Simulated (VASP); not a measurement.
# NaC8 (P1) in VASP: single point with PBE+D3(BJ)

Aim: the single point of NaC8 with PBE+D3(BJ).

All numbers are computed with VASP 6.6.1; they aren't measurements. Logs are shortened: lines on timing, memory, paths and dates and some standing lists are left out, and cuts for length are marked.

### Step 1. The cell of the first run

The typed cell holds 9 atoms: a = 4.509 Å, b = 4.978 Å, c = 4.978 Å, α = 120.00°, β = 89.96°, γ = 89.98°.

### Step 2. Single point, PBE+D3(BJ)

Input file INCAR:

```
SYSTEM = NaC8
PREC = Accurate
ENCUT = 1130
EDIFF = 1E-6
ISMEAR = 0
SIGMA = 0.2
LREAL = .False.
LASPH = .True.
NELM = 120
ALGO = Normal
ISIF = 2
LWAVE = .False.
LCHARG = .False.
GGA = PE
IVDW = 12
NBANDS = 30
GGA_COMPAT = .False.
```

Input file KPOINTS:

```
regular mesh
0
Gamma
  6 6 6
  0 0 0
```

Input file POSCAR:

```
NaC8
1.0
    0.0008659251      0.0024666722      4.5090606388
    4.9783875080      0.0002515907      0.0009843838
   -2.4889723719      4.3105613279      0.0018501979
Na C
1 8
Direct
    0.5000093947      0.0004165518      0.0001960122
   -0.0000192305      0.3345829068      0.1672924976
   -0.0000054713      0.3332840994      0.6666414503
    0.0000002329      0.8326414290      0.1672854201
    0.0000226661      0.8326427503      0.6653586469
   -0.0000323877      0.1672479236      0.3345950091
    0.0000069478      0.1672511595      0.8326578553
   -0.0000059827      0.6666095771      0.3333097990
    0.0000238307      0.6653236025      0.8326633094
```

Potentials or basis: VASP PAW PBE potentials, release 64 (Na_sv, C).

Started as:

```sh
$ cat potpaw_PBE.64/Na_sv/POTCAR potpaw_PBE.64/C/POTCAR > POTCAR
$ mpirun -np 1 vasp_std > vasp.out
```

OUTCAR:

```text
SYSTEM = NaC8
   PREC = Accurate
   ENCUT = 1130
   EDIFF = 1E-6
   ISMEAR = 0
   LREAL = .False.
   LASPH = .True.
   NELM = 120
   ISIF = 2
   GGA = PE
   IVDW = 12
 IVDW          = 12

 ion  position               nearest neighbor table
   1  0.500  0.000  0.000-
   2  1.000  0.335  0.167-   8 1.43   7 1.44   6 1.44
   3  1.000  0.333  0.667-   6 1.43   7 1.43   9 1.43
   4  0.000  0.833  0.167-   8 1.43   9 1.44   6 1.44
   5  0.000  0.833  0.665-   8 1.43   9 1.44   7 1.44
   6  1.000  0.167  0.335-   3 1.43   4 1.44   2 1.44
   7  0.000  0.167  0.833-   3 1.43   2 1.44   5 1.44
   8  1.000  0.667  0.333-   5 1.43   2 1.43   4 1.43
   9  0.000  0.665  0.833-   3 1.43   4 1.44   5 1.44

  LATTYP: Found a triclinic cell.
 ALAT       =     8.6220783084
 B/A-ratio  =     0.5773999532
 C/A-ratio  =     1.1279144039
 COS(alpha) =     0.0000903085
 COS(beta)  =     0.4430492267
 COS(gamma) =     0.8660489337

  Lattice vectors:

 A1 = (   7.4673598799,  -4.3103097372,  -0.0008658141)
 A2 = (   4.9783875080,   0.0002515907,   0.0009843838)
 A3 = (   0.0004231609,  -8.6189075743,   4.5043758592)

Analysis of symmetry for initial positions (statically):
=====================================================================
 Subroutine PRICEL returns:
 Original cell was already a primitive cell.

 Routine SETGRP: Setting up the symmetry group for a
 triclinic supercell.

 Subroutine GETGRP returns: Found  1 space group operations
 (whereof  1 operations were pure point group operations)
 out of a pool of  2 trial point group operations.

The static configuration has the point symmetry C_1 .

Analysis of symmetry for dynamics (positions and initial velocities):
=====================================================================
 Subroutine PRICEL returns:
 Original cell was already a primitive cell.

 Routine SETGRP: Setting up the symmetry group for a
 triclinic supercell.

 Subroutine GETGRP returns: Found  1 space group operations
 (whereof  1 operations were pure point group operations)
 out of a pool of  2 trial point group operations.

The dynamic configuration has the point symmetry C_1 .

 Subroutine INISYM returns: Found  1 space group operations
 (whereof  1 operations are pure point group operations),
 and found     1 'primitive' translations

----------------------------------------------------------------------------------------
[... 113 lines left out ...]
   ISIF   =      2    stress and relaxation
   ISYM   =      2    0-nonsym 1-usesym 2-fastsym
   POTIM  = 0.5000    time-step for ionic-motion
   TEBEG  =    0.0;   TEEND  =   0.0 temperature during run
   PSTRESS=    0.0 pullay stress
   NELECT =      41.0000    total number of electrons
   NUPDOWN=      -1.0000    fix difference up-down
   EMIN   =  10.00;   EMAX   =-10.00  energy-range for DOS
   EFERMI =   0.00;   METHOD = LEGACY
   ISMEAR =     0;   SIGMA  =   0.20  broadening in eV -4-tet -1-fermi 0-gaus
   EFERMI_NEDOS =   21; number of points for ismear=-14 and -15
   IALGO  =     38    algorithm
   IMIX   =      4    mixing-type and parameters
     AMIX     =   0.40;   BMIX     =  1.00
     AMIX_MAG =   1.60;   BMIX_MAG =  1.00
  volume/ion in A,a.u.               =      10.75        72.56
  Fermi-wavevector in a.u.,A,eV,Ry     =   1.229596  2.323599 20.570731  1.511906
  Thomas-Fermi vector in A             =   2.364477
   LORBIT       =      0    0 simple, 1 ext, 2 COOP (PROOUT), +10 PAW based schemes
   GGA     = PE    functional components
   LHFCALC =     F    Hartree Fock is set to
   AEXX    =    0.0000 exact exchange contribution
   IVDW    =    12    specifies the selected vdW correction
   LEPSILON=     F    determine dielectric tensor
   LRPA    =     F    only Hartree local field effects (RPA)
 non-spin polarized calculation
 Gauss-broadening in eV      SIGMA  =   0.20
  energy-cutoff  :     1130.00
  volume of cell :       96.77
 maximum number of plane-waves:      8389
 NGX is ok and might be reduce to    50

 number of electron      40.9999999 magnetization

 Free energy of the ion-electron system (eV)
  ---------------------------------------------------
  ext. energy  EPLUGINS =         0.00000000
  ---------------------------------------------------
  free energy    TOTEN  =       -75.05130412 eV

  energy without entropy =      -75.01461847  energy(sigma->0) =      -75.03296129

 E-fermi :   5.1463     XC(G=0):  -9.1495

 val. band max:        5.1163420701   @ k =   0.3333  -0.0000  -0.0000
 cond. band min:       5.1466097042   @ k =   0.1667  -0.3333   0.1667
 fundamental gap:      0.0302676341
 Fermi energy:         5.1462550059

 k-point     1 :       0.0000    0.0000    0.0000
  band No.  band energies     occupation
      1     -48.8166      2.00000
      2     -20.7422      2.00000
      3     -20.7422      2.00000
      4     -20.7410      2.00000
      5     -15.3851      2.00000
      6     -10.2485      2.00000
[... 781 lines left out ...]
     29      12.3587      0.00000
     30      12.7886      0.00000

 [... further k-points ...]

------------------------ aborting loop because EDIFF is reached ----------------------------------------

 Edisp (eV)   -1.16709

 E8    (eV) :    -0.3872

  FORCE on cell =-STRESS in cart. coord.  units (eV):
  Direction    XX          YY          ZZ          XY          YZ          ZX
  --------------------------------------------------------------------------------------
  -------------------------------------------------------------------------------------
  Total      -0.24973    -0.18324    -0.15081    -0.01873    -0.00510    -0.00182
  in kB      -4.13487    -3.03401    -2.49694    -0.31012    -0.08451    -0.03020
  external pressure =       -3.22 kB  Pullay stress =        0.00 kB

 VOLUME and BASIS-vectors are now :
 -----------------------------------------------------------------------------
  energy-cutoff  :     1130.00
  volume of cell :       96.77
      direct lattice vectors                 reciprocal lattice vectors
     0.000865925  0.002466672  4.509060639    -0.000043846 -0.000120509  0.221775757
     4.978387508  0.000251591  0.000984384     0.200862412  0.115980529 -0.000102021
    -2.488972372  4.310561328  0.001850198    -0.000011698  0.231981647 -0.000126903

 POSITION                                       TOTAL-FORCE (eV/Angst)
 -----------------------------------------------------------------------------------
      0.00202      0.00208      2.25457        -0.001661     -0.000879     -0.000197
      1.25016      0.72368      4.50961         0.004677      0.003880     -0.000521
      0.00083      2.87615      4.51060         0.000440      0.001818      0.000217
      3.72884      0.72130      0.00113        -0.007743      0.004601     -0.000459
      2.48916      2.86828      0.00215        -0.000772     -0.006708      0.000497
      0.00069      1.44480      4.50970         0.001980      0.006588      0.000040
     -1.23982      3.58926      0.00174         0.007636     -0.003534     -0.000075
      2.48991      1.43939      4.51031         0.001898     -0.001133      0.000370
      1.23976      3.58941      0.00230        -0.006455     -0.004633      0.000127
 -----------------------------------------------------------------------------------
    total drift:                               -0.000023     -0.000006      0.000005

  FREE ENERGIE OF THE ION-ELECTRON SYSTEM (eV)
  ---------------------------------------------------
  free  energy   TOTEN  =       -76.2183911867 eV

  energy  without entropy=      -76.1817055372  energy(sigma->0) =      -76.20004836
```

It took 9.8 min on 1 thread of Intel Xeon 6975P-C (Granite Rapids), shared host; peak memory 0.9 GiB.

Results:

- Free energy: -76.2184 eV
- Pressure: -0.3 GPa
- Largest force: 0.009 eV/Å
- Band gap on the k mesh: zero (an odd number of electrons rules out a gap without spin polarisation)
- Dispersion energy per atom: -0.130 eV

Forces on the atoms (eV/Å):
```
Na  -0.002 -0.001  0.000
C    0.005  0.004 -0.001
C    0.000  0.002  0.000
C   -0.008  0.005  0.000
C   -0.001 -0.007  0.000
C    0.002  0.007  0.000
C    0.008 -0.004  0.000
C    0.002 -0.001  0.000
C   -0.006 -0.005  0.000
```

Stress tensor (GPa, compression positive):
```
-0.41 -0.03  0.00
-0.03 -0.30 -0.01
 0.00 -0.01 -0.25
```

Caveat: an odd number of electrons without spin polarisation forces a metal; a magnetic or distorted state may lie lower.

The gap in the log of VASP goes by the Fermi energy; the results here count the filled bands.